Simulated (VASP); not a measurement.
**TlBr: single point with revPBE+D3(BJ)**

Crystal: TlBr.

```
Tl Br
1.0
     4.29654    0.00000    0.00000
     0.00000    4.29654    0.00000
     0.00000    0.00000    4.29654
Tl Br
1 1
Direct
  0.00000 0.00000 0.00000
  0.50000 0.50000 0.50000
```

```json
{
 "Program": "VASP 6.6.1",
 "Task": "single point",
 "Functional": "revPBE",
 "Dispersion": "D3(BJ)",
 "Potentials or basis": "VASP PAW PBE potentials, release 64 (Tl_d, Br)",
 "Cutoff": "500 eV",
 "k mesh": "7 × 7 × 7",
 "Occupations": "fermi-dirac, width 0.05 eV",
 "Spin": "no spin polarisation",
 "Dipole correction": "no",
 "Further INCAR settings": "ALGO = Normal; EDIFF = 1e-06; NBANDS = 17"
}
```

* Pressure: 0.0 GPa
* Band gap on the k mesh: 2.63 eV (least direct gap 2.67 eV)
* Dispersion energy per atom: -0.571 eV

Levels at points of the mesh, in eV from the valence-band top:
```
           k point  band 7  band 8  band 9  band 10  band 11  band 12  band 13  band 14
(0.00, 0.00, 0.00)   -4.19   -0.46   -0.46    -0.46     6.49     6.49     6.49     7.63
```

Run time: 24 s on 1 thread of Intel Xeon 8259CL, with other jobs on the host, peak memory 0.19 GiB.

Caveat: the PAW data sets were made with another functional, which shifts forces and pressure a little; spin-orbit coupling is left out, which moves the levels of the heavy elements; an odd mesh through Γ misses points on the zone boundary, where band edges can lie. revPBE gaps usually lie below the measured ones, often by a third to a half.
